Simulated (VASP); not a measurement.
# C (Fd-3m) in VASP: elastic constants with PBE

Aim: the elastic constants of C with PBE.

All numbers are computed with VASP 6.6.1; they aren't measurements. Logs are shortened: lines on timing, memory, paths and dates and some standing lists are left out, and cuts for length are marked.

## (1) The cell of the first run

The structure is cubic, space group Fd-3m (No. 227). The conventional cell has a = 3.572 Å, b = 3.572 Å, c = 3.572 Å, α = 90.00°, β = 90.00°, γ = 90.00°. C (site symmetry -43m) has 4 C at 1.55 Å within 2.1 Å.

## (2) Elastic constants, PBE

The input, INCAR:

```
SYSTEM = C
ALGO     = Normal         ! electronic algorithm
EDIFF    = 1E-8           ! SCF threshold, eV
ENCUT    = 600            ! plane-wave cutoff, eV
GGA      = PE             ! functional
GGA_COMPAT= .False.      
IBRION   = 6              ! ionic algorithm
ISIF     = 3              ! what is computed and relaxed
ISMEAR   = 0              ! smearing method
LASPH    = .True.         ! aspherical terms in the spheres
LCHARG   = .True.         ! write CHGCAR
LREAL    = .False.        ! projectors in reciprocal space
LWAVE    = .False.        ! write WAVECAR
NBANDS   = 11             ! bands
NELM     = 120            ! most SCF steps
NFREE    = 2            
NSW      = 1              ! ionic steps
POTIM    = 0.015          ! step
PREC     = Accurate       ! precision mode
SIGMA    = 0.01           ! smearing width, eV
```

The input, KPOINTS:

```
k-points
0
Gamma
  10 10 10
  0 0 0
```

The input, POSCAR:

```
C
1.0
    0.0000000000      1.7857721275      1.7857721275
    1.7857721275      0.0000000000      1.7857721275
    1.7857721275      1.7857721275      0.0000000000
C
2
Direct
    0.0000000000      0.0000000000      0.0000000000
    0.2500000000      0.2500000000      0.2500000000
```

Potentials or basis: VASP PAW PBE potentials, release 64 (C).

On the command line:

```console
$ cat potpaw_PBE.64/C/POTCAR > POTCAR
$ mpirun -np 1 vasp_std > vasp.out
```

OUTCAR:

```text
SYSTEM = C
   EDIFF = 1E-8
   ENCUT = 600
   GGA = PE
   IBRION = 6
   ISIF = 3
   ISMEAR = 0
   LASPH = .True.
   LREAL = .False.
   NELM = 120
   NFREE = 2
   NSW = 1
   POTIM = 0.015
   PREC = Accurate

 ion  position               nearest neighbor table
   1  0.000  0.000  0.000-   2 1.55   2 1.55   2 1.55   2 1.55
   2  0.250  0.250  0.250-   1 1.55   1 1.55   1 1.55   1 1.55

  LATTYP: Found a face centered cubic cell.
 ALAT       =     3.5715442550

  Lattice vectors:

 A1 = (   0.0000000000,   1.7857721275,   1.7857721275)
 A2 = (   1.7857721275,   0.0000000000,   1.7857721275)
 A3 = (   1.7857721275,   1.7857721275,   0.0000000000)

Analysis of symmetry for initial positions (statically):
=====================================================================
 Subroutine PRICEL returns:
 Original cell was already a primitive cell.

 Routine SETGRP: Setting up the symmetry group for a
 face centered cubic supercell.

 Subroutine GETGRP returns: Found 48 space group operations
 (whereof 24 operations were pure point group operations)
 out of a pool of 48 trial point group operations.

The static configuration has the point symmetry T_d .
 The point group associated with its full space group is O_h .

Analysis of symmetry for dynamics (positions and initial velocities):
=====================================================================
 Subroutine PRICEL returns:
 Original cell was already a primitive cell.

 Routine SETGRP: Setting up the symmetry group for a
 face centered cubic supercell.

 Subroutine GETGRP returns: Found 48 space group operations
 (whereof 24 operations were pure point group operations)
 out of a pool of 48 trial point group operations.

The dynamic configuration has the point symmetry T_d .
 The point group associated with its full space group is O_h .

 Subroutine INISYM returns: Found 48 space group operations
 (whereof 24 operations are pure point group operations),
 and found     1 'primitive' translations

----------------------------------------------------------------------------------------

                                     Primitive cell

  volume of cell :      11.3896

  direct lattice vectors                    reciprocal lattice vectors
     0.000000000  1.785772128  1.785772128    -0.279990931  0.279990931  0.279990931
     1.785772128  0.000000000  1.785772128     0.279990931 -0.279990931  0.279990931
     1.785772128  1.785772128  0.000000000     0.279990931  0.279990931 -0.279990931

  length of vectors
     2.525463162  2.525463162  2.525463162     0.484958518  0.484958518  0.484958518

  position of ions in fractional coordinates (direct lattice)
     0.000000000  0.000000000  0.000000000
     0.250000000  0.250000000  0.250000000

  ion indices of the primitive-cell ions
   primitive index   ion index
                 1           1
                 2           2

----------------------------------------------------------------------------------------

 KPOINTS: k-points

Automatic generation of k-mesh.
 Grid dimensions read from file:
 generate k-points for:   10   10   10

 Generating k-lattice:

  Cartesian coordinates                     Fractional coordinates (reciprocal lattice)
    -0.027999093  0.027999093  0.027999093     0.100000000  0.000000000  0.000000000
     0.027999093 -0.027999093  0.027999093     0.000000000  0.100000000  0.000000000
     0.027999093  0.027999093 -0.027999093     0.000000000  0.000000000  0.100000000

  Length of vectors
     0.048495852  0.048495852  0.048495852

  Shift w.r.t. Gamma in fractional coordinates (k-lattice)
     0.000000000  0.000000000  0.000000000

 Subroutine IBZKPT returns following result:
 ===========================================

 Found     47 irreducible k-points:

 Following reciprocal coordinates:
            Coordinates               Weight
  0.000000  0.000000  0.000000      1.000000
  0.100000  0.000000  0.000000      8.000000
[... 53 lines left out ...]
   NUPDOWN=      -1.0000    fix difference up-down
   EMIN   =  10.00;   EMAX   =-10.00  energy-range for DOS
   EFERMI =   0.00;   METHOD = LEGACY
   ISMEAR =     0;   SIGMA  =   0.01  broadening in eV -4-tet -1-fermi 0-gaus
   EFERMI_NEDOS =   21; number of points for ismear=-14 and -15
   IALGO  =     38    algorithm
   IMIX   =      4    mixing-type and parameters
     AMIX     =   0.40;   BMIX     =  1.00
     AMIX_MAG =   1.60;   BMIX_MAG =  1.00
  volume/ion in A,a.u.               =       5.69        38.43
  Fermi-wavevector in a.u.,A,eV,Ry     =   1.455243  2.750010 28.813487  2.117732
  Thomas-Fermi vector in A             =   2.572300
   LORBIT       =      0    0 simple, 1 ext, 2 COOP (PROOUT), +10 PAW based schemes
   GGA     = PE    functional components
   LHFCALC =     F    Hartree Fock is set to
   AEXX    =    0.0000 exact exchange contribution
   IVDW    =     0    specifies the selected vdW correction
   LEPSILON=     F    determine dielectric tensor
   LRPA    =     F    only Hartree local field effects (RPA)
 finite differences with symmetry
 non-spin polarized calculation
 Gauss-broadening in eV      SIGMA  =   0.01
  energy-cutoff  :      600.00
  volume of cell :       11.39
 maximum number of plane-waves:       392
   NGX =  9   NGY =  9   NGZ =  9

--------------------------------------- Ionic step        1  -------------------------------------------

 number of electron       7.9999999 magnetization

 Free energy of the ion-electron system (eV)
  ---------------------------------------------------
  ext. energy  EPLUGINS =         0.00000000
  ---------------------------------------------------
  free energy    TOTEN  =       -18.19043981 eV

  energy without entropy =      -18.19043981  energy(sigma->0) =      -18.19043981

------------------------ aborting loop because EDIFF is reached ----------------------------------------

  FORCE on cell =-STRESS in cart. coord.  units (eV):
  Direction    XX          YY          ZZ          XY          YZ          ZX
  --------------------------------------------------------------------------------------
  -------------------------------------------------------------------------------------
  Total        0.0006189      0.0006189      0.0006189      0.0000000      0.0000000      0.0000000
  in kB        0.0870658      0.0870658      0.0870658      0.0000000      0.0000000      0.0000000
  external PRESSURE =       0.0870658 kB  Pullay stress =       0.0000000 kB
[... 89 lines left out ...]
  FREE ENERGIE OF THE ION-ELECTRON SYSTEM (eV)
  ---------------------------------------------------
  free  energy   TOTEN  =       -18.1819295707 eV

  energy  without entropy=      -18.1819295707  energy(sigma->0) =      -18.18192957

[... ionic steps 4 to 12 ...]

--------------------------------------- Ionic step       13  -------------------------------------------

 number of electron       7.9999999 magnetization

 E-fermi :   9.8875     XC(G=0): -13.2304

 val. band max:        9.6732189320   @ k =   0.0000   0.0000   0.0000
 cond. band min:      13.7960534614   @ k =   0.4000   0.0000   0.4000
 fundamental gap:      4.1228345294
 Fermi energy:         9.8875073247

 k-point     1 :       0.0000    0.0000    0.0000
  band No.  band energies     occupation
      1     -11.7528      2.00000
      2       9.6663      2.00000
      3       9.6692      2.00000
      4       9.6732      2.00000
      5      15.0236      0.00000
      6      15.2361      0.00000
      7      15.4774      0.00000
      8      22.9255      0.00000
      9      28.9176      0.00000
     10      36.1619      0.00000
     11      36.1689      0.00000
[... 393 lines left out ...]
--------------------------------------- Ionic step       15  -------------------------------------------

 number of electron       7.9999999 magnetization

 Free energy of the ion-electron system (eV)
  ---------------------------------------------------
  ext. energy  EPLUGINS =         0.00000000
  ---------------------------------------------------
  free energy    TOTEN  =       -18.18628277 eV

  energy without entropy =      -18.18628277  energy(sigma->0) =      -18.18628277

 E-fermi :  10.0886     XC(G=0): -13.2305

 val. band max:        9.8994822856   @ k =   0.0000   0.0000   0.0000
 cond. band min:      13.8269876940   @ k =   0.4000   0.4000   0.0000
 fundamental gap:      3.9275054084
 Fermi energy:        10.0886282112

 k-point     1 :       0.0000    0.0000    0.0000
  band No.  band energies     occupation
      1     -11.7525      2.00000
      2       9.4408      2.00000
      3       9.6733      2.00000
      4       9.8995      2.00000
      5      15.0476      0.00000
      6      15.2452      0.00000
      7      15.4536      0.00000
      8      22.9081      0.00000
      9      28.9119      0.00000
     10      36.1615      0.00000
     11      36.1628      0.00000
[... 351 lines left out ...]
  FREE ENERGIE OF THE ION-ELECTRON SYSTEM (eV)
  ---------------------------------------------------
  free  energy   TOTEN  =       -18.1862827740 eV

  energy  without entropy=      -18.1862827740  energy(sigma->0) =      -18.18628277

 INTERNAL STRAIN TENSORS FROM STRAINED CELLS
 ============================================

 INTERNAL STRAIN TENSOR FOR ION    1 for displacements in x,y,z  (eV/Angst):
          X           Y           Z          XY          YZ          ZX
  --------------------------------------------------------------------------------
  x     0.00000    -0.00000    -0.00000     0.00000     2.90074    -0.00000
  y    -0.00000     0.00000    -0.00000     0.00000     0.00000     2.90050
  z    -0.00000    -0.00000     0.00000     2.90068    -0.00000     0.00000

 INTERNAL STRAIN TENSORS FROM DISPLACED ATOMS
 ============================================

 INTERNAL STRAIN TENSOR FOR ION    1 for displacements in x,y,z  (eV/Angst):
          X           Y           Z          XY          YZ          ZX
  --------------------------------------------------------------------------------
  x     0.00000    -0.00000    -0.00000     0.00000     2.89867     0.00000
  y    -0.00000     0.00000    -0.00000     0.00000     0.00000     2.89867
  z    -0.00000    -0.00000     0.00000     2.89867     0.00000     0.00000

 INTERNAL STRAIN TENSOR FOR ION    2 for displacements in x,y,z  (eV/Angst):
          X           Y           Z          XY          YZ          ZX
  --------------------------------------------------------------------------------
  x    -0.00000     0.00000     0.00000     0.00000    -2.89867     0.00000
  y     0.00000    -0.00000     0.00000     0.00000     0.00000    -2.89867
  z     0.00000     0.00000    -0.00000    -2.89867     0.00000     0.00000

 Eigenvectors and eigenvalues of the dynamical matrix
 ----------------------------------------------------

   1 f  =   38.774044 THz   243.624501 2PiTHz 1293.362874 cm-1   160.356487 meV
             X         Y         Z           dx          dy          dz
      0.000000  0.000000  0.000000     0.000000   -0.707107    0.000000
      0.892886  0.892886  0.892886     0.000000    0.707107    0.000000
[... 21 lines left out ...]
   6 f  =    0.000000 THz     0.000000 2PiTHz    0.000000 cm-1     0.000000 meV
             X         Y         Z           dx          dy          dz
      0.000000  0.000000  0.000000     0.000000    0.000000    0.707107
      0.892886  0.892886  0.892886     0.000000    0.000000    0.707107

--------------------------------------------------------------------------------------------------------

 ELASTIC MODULI CONTR FROM IONIC RELAXATION (kBar)
 Direction    XX          YY          ZZ          XY          YZ          ZX
 --------------------------------------------------------------------------------
 XX          -0.0000      0.0000      0.0000      0.0000     -0.0000      0.0000
 YY           0.0000     -0.0000     -0.0000      0.0000      0.0000     -0.0000
 ZZ           0.0000     -0.0000     -0.0000     -0.0000      0.0000      0.0000
 XY           0.0000      0.0000     -0.0000    -31.9940      0.0000      0.0000
 YZ          -0.0000      0.0000      0.0000      0.0000    -31.9940      0.0000
 ZX           0.0000     -0.0000      0.0000      0.0000      0.0000    -31.9940
 --------------------------------------------------------------------------------

 TOTAL ELASTIC MODULI (kBar)
 Direction    XX          YY          ZZ          XY          YZ          ZX
 --------------------------------------------------------------------------------
 XX       10495.0518   1242.9968   1242.9968      0.0000     -0.0000     -0.0000
 YY        1242.9968  10495.0518   1242.9968     -0.0000      0.0000      0.0000
 ZZ        1242.9968   1242.9968  10495.0518     -0.0000      0.0000     -0.0000
 XY           0.0000     -0.0000     -0.0000   5594.7193      0.0000      0.0000
 YZ          -0.0000      0.0000      0.0000      0.0000   5594.7193      0.0000
 ZX          -0.0000      0.0000     -0.0000      0.0000      0.0000   5594.7193
 --------------------------------------------------------------------------------
```

It took 3.2 min on 1 thread of Intel Xeon 8481C, shared host; peak memory 0.19 GiB.

Results:

* Elastic constants C11, C12, C44: 1050, 124, 559 GPa
* Voigt bulk modulus: 433 GPa
* Highest phonon frequency at Γ: 1293 cm⁻¹

Phonon frequencies in cm⁻¹ (negative: imaginary):
| q point | frequencies |
| --- | --- |
| (0.000, 0.000, 0.000) | 0 0 0 1293 1293 1293 |

Elastic tensor in Voigt notation (GPa, in the Cartesian axes of the cell as first typed):
```
1050  124  124    0    0    0
 124 1050  124    0    0    0
 124  124 1050    0    0    0
   0    0    0  559    0    0
   0    0    0    0  559    0
   0    0    0    0    0  559
```

Clamped-ion elastic tensor (GPa):
```
1050  124  124    0    0    0
 124 1050  124    0    0    0
 124  124 1050    0    0    0
   0    0    0  563    0    0
   0    0    0    0  563    0
   0    0    0    0    0  563
```
